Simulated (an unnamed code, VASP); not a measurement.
## LaTiH3: VASP beside the unnamed code

```
La Ti H
1.0
     3.34589    0.00000    0.00000
     0.00000    3.21119    3.06194
     0.00000   -3.21119    3.06194
La Ti H
1 1 3
Direct
  0.50000 0.33093 0.33093
  0.00000 0.85970 0.85970
  0.50000 0.77352 0.06950
  0.50000 0.06950 0.77352
  0.00000 0.57335 0.57335
```

Change from the starting cell: species swapped into the ZrPbO3 type (Amm2, No. 38).

Alike in both runs: functional PBE; k mesh 4 × 4 × 4; occupations gaussian, width 0.1 eV; no spin polarisation.

The unnamed code relaxed the structure, and its values are those at the end. VASP's run is a single point on that final structure, the one shown.

```csv
,VASP,unnamed code
version,VASP 6.6.1,unnamed code
potentials or method,"VASP PAW PBE potentials, release 64 (La, Ti_sv, H)","scalar-relativistic, plane waves, PAW"
plane-wave cutoff (eV),520,420
valence electrons in the cell,26,26
```

```tsv
	VASP	unnamed code	unnamed code less VASP
gap on the k mesh at the Fermi level (eV)	none	none	-
pressure (GPa)	0.1	0.2	+0.09
rms of the force components (eV/Å)	0.006	0.001	-0.0049
```

A gap of «none» marks a metal or a gap that the smearing closes.

The k mesh is coarse, so the values compare programs but aren't converged. Neither program's run includes spin-orbit coupling.

How long it took:

|  | VASP | unnamed code |
| --- | --- | --- |
| wall time | not given | 7.1 min |
| run on | 1 core | 1 thread |
| processor | AMD EPYC 9R45 (Zen 5) | Intel Xeon at 2.5 GHz (Skylake/Cascade Lake) |
| launch command | `mpirun -np 1 vasp_std > vasp.out` | `dft run input.yaml --threads 1 --pin off --max-ram 2560MiB --backend cpu --events-out ev --progress --plain --runs-dir out` |

Each time is that of a single run on a host shared with other jobs, which can slow it. The unnamed code's time covers its whole relaxation, of 21 steps. The unnamed code was a development build. These times show the scale of the cost.
